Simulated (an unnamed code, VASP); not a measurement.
**Two plane-wave programs on ZrS2**

```
CELL_PARAMETERS angstrom
3.61882 0.00000 0.00000
-1.80941 3.13399 0.00000
0.00000 0.00000 22.50000
ATOMIC_POSITIONS crystal
S 0.33333 0.66667 0.33206
S 0.66667 0.33333 0.46267
Zr 0.00000 0.00000 0.39724
```

Alike in both runs: task single point; functional r2SCAN; dispersion rVV10; k mesh 12 × 12 × 1; occupations gaussian, width 0.04 eV; no spin polarisation.

|  | VASP | unnamed code |
| --- | --- | --- |
| version | VASP 6.6.1 | unnamed code |
| potentials or method | VASP PAW PBE potentials, release 64 (S, Zr_sv), cutoff 440 eV | scalar-relativistic, plane waves, PAW |
| valence electrons in the cell | 24 | 24 |

VASP gave:

* gap on the k mesh at the Fermi level (eV): 1.32
* least direct gap on the mesh (eV): 2.00
* rms of the force components (eV/Å): 0.022

Estimate the unnamed code's values.

gap on the k mesh at the Fermi level (eV): 1.32; least direct gap on the mesh (eV): 1.99; rms of the force components (eV/Å): 0.023.

VASP's potentials were made for PBE, not for r2SCAN. The unnamed code's warnings: xc potential rough in thin density.

How long it took:

|  | VASP | unnamed code |
| --- | --- | --- |
| wall time | not given | 15 s |
| run on | 1 core | 2 threads |
| processor | Intel Xeon Platinum 8375C (Ice Lake) | Intel Xeon 6975P-C (Granite Rapids) |
| launch command | `mpirun -np 1 vasp_std > vasp.out` | `dft run input.yaml --threads 2 --pin off --max-ram 5120MiB --backend cpu --events-out ev --progress --plain --runs-dir out` |

Each run was timed once on a host shared with other jobs, which can slow it. A time includes anything else that the run computed. The unnamed code was a development build.
